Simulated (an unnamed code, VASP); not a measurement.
# Two plane-wave programs on Sr2CuSO2

INCAR

```
PREC = Accurate ; ENCUT = 820
EDIFF = 1E-6 ; ISMEAR = -1
SIGMA = 0.05 ; LREAL = F
LASPH = T ; NELM = 120
ALGO = Normal ; ISIF = 2
LWAVE = F ; LCHARG = F
GGA = PE ; NBANDS = 38
GGA_COMPAT = F
```

The input KPOINTS:

```
regular mesh
0
Gamma
  7 7 4
```

File POSCAR:

```
Sr2CuSO2
1.0
    3.8226809942      0.0000000000      0.0000000000
    0.0000000000      3.8226809942      0.0000000000
    0.0000000000      0.0000000000      6.7408062982
Sr Cu S O
2 1 1 2
Direct
    0.0000000000      0.0000000000      0.7508430000
    0.0000000000      0.0000000000      0.2491570000
    0.5000000000      0.5000000000      0.0000000000
    0.5000000000      0.5000000000      0.5000000000
    0.5000000000      0.0000000000      0.0000000000
    0.0000000000      0.5000000000      0.0000000000
```

File input.yaml:

```yaml
crystal:
  lattice:
    - [3.8226809942, 0.0, 0.0]
    - [0.0, 3.8226809942, 0.0]
    - [0.0, 0.0, 6.7408062982]
  atoms:
    - { symbol: Sr, position: [0.0, 0.0, 0.750843] }
    - { symbol: Sr, position: [0.0, 0.0, 0.249157] }
    - { symbol: Cu, position: [0.5, 0.5, 0.0] }
    - { symbol: S, position: [0.5, 0.5, 0.5] }
    - { symbol: O, position: [0.5, 0.0, 0.0] }
    - { symbol: O, position: [0.0, 0.5, 0.0] }
hamiltonian:
  xc: pbe
  pseudopotentials: { kind: paw }
kpoints:
  mp_grid: { grid: [7, 7, 4] }
scf:
  occupations: { method: fermi_dirac, width: 0.05 }
output:
  forces: true
  stress: true
  eigenvalues: true
```

Alike in both runs: task single point; functional PBE; k mesh 7 × 7 × 4; occupations fermi-dirac, width 0.05 eV; no spin polarisation.

|  | VASP | unnamed code |
| --- | --- | --- |
| version | VASP 6.6.1 | unnamed code |
| potentials or method | VASP PAW PBE potentials, release 64 (Sr_sv, Cu_sv_GW, S, O) | unnamed-code PAW |
| plane-wave cutoff (eV) | 820 | 420 |
| valence electrons in the cell | 57 | 57 |

```tsv
	VASP	unnamed code	unnamed code less VASP
gap on the k mesh at the Fermi level (eV)	none	none	-
pressure (GPa)	6.1	5.8	-0.27
traceless stress, the component that is largest in VASP (GPa)	-1.50	-1.57	-0.063
rms of the force components (eV/Å)	0.107	0.086	-0.0215
```

Atom by atom the forces differ by 0.022 eV/Å (rms over components). A gap of «none» marks a metal or a gap that the smearing closes. The functional is the same, so the differences come from potentials, cutoffs and numerics.

How long it took:

|  | VASP | unnamed code |
| --- | --- | --- |
| wall time | not given | 4.1 s |
| run on | 1 core | 2 threads |
| processor | Intel Xeon Platinum 8259CL (Skylake/Cascade Lake) | Arm Neoverse V1 |
| launch command | `mpirun -np 1 vasp_std > vasp.out` | `dft run input.yaml --threads 2 --pin off --max-ram 5120MiB --backend cpu --events-out ev --progress --plain --runs-dir out` |

Each time is that of a single run on a host shared with other jobs, which can slow it. A run may also have computed things that aren't shown. The unnamed code was a development build. These times show the scale of the cost.
